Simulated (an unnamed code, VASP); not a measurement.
# CSO: VASP beside the unnamed code

```
O C S
1.0
     9.07347    0.00000    0.00000
     0.00000    9.07347    0.00000
     0.00000    0.00000    9.07347
O C S
10 10 10
Cartesian
  3.6490 8.0970 8.3303
  0.6692 4.0189 0.7006
  5.4953 3.2630 7.9283
  7.9611 7.7729 1.9311
  2.5894 2.0665 8.1670
  3.3995 3.0107 2.1209
  8.6490 8.1248 7.1409
  10.0713 5.0405 7.0007
  3.4992 8.6829 3.1819
  7.3708 1.1619 3.6538
  3.7102 7.4808 7.3499
  1.2915 4.9638 0.9579
  5.5565 2.3009 7.2795
  8.0025 6.9477 2.7456
  1.9329 1.4483 8.8984
  4.0523 3.4221 2.9863
  7.9268 7.2736 7.4566
  9.4374 4.1744 6.5628
  2.5024 8.8519 3.7533
  7.1437 1.6477 2.6217
  3.8049 6.6507 6.0362
  2.1113 6.2465 1.2864
  5.6753 1.0274 6.3970
  8.0518 5.8235 3.8227
  1.0388 0.6083 9.8554
  4.9234 3.9805 4.1510
  6.9461 6.1309 7.8540
  8.5819 3.0164 5.9657
  1.1685 9.0696 4.5226
  6.8366 2.3090 1.2491
```

Alike in both runs: functional LDA; k mesh 1 × 1 × 1; occupations fermi-dirac, width 0.02 eV; no spin polarisation.

The unnamed code relaxed the structure, and its values are those at the end. VASP's run is a single point on that final structure, the one shown.

```csv
,VASP,unnamed code
version,VASP 6.6.1,unnamed code
potentials or method,"VASP PAW LDA potentials, release 64 (O_h, C_h, S)","scalar-relativistic, plane waves, PAW"
plane-wave cutoff (eV),1000,420
valence electrons in the cell,160,160
```

```csv
,VASP,unnamed code,unnamed code less VASP
rms of the force components (eV/Å),0.209,0.020,-0.1895
```

LDA's correlation is that of Perdew and Zunger in VASP and of Perdew and Wang (1992) in the unnamed code. One of these differences is far larger than is usual between the two programs; its cause wasn't traced.

Cost of the runs:

- unnamed code: 65 s of wall time on 1 thread of an Intel Xeon Platinum 8259CL (Skylake/Cascade Lake), started by `dft run input.yaml --threads 1 --pin off --max-ram 3072MiB --backend cpu --events-out ev --progress --plain --runs-dir out`.

Each time is that of a single run on a host shared with other jobs, which can slow it. The unnamed code's time covers its whole relaxation, of 16 steps. The unnamed code was a development build. These times show the scale of the cost.
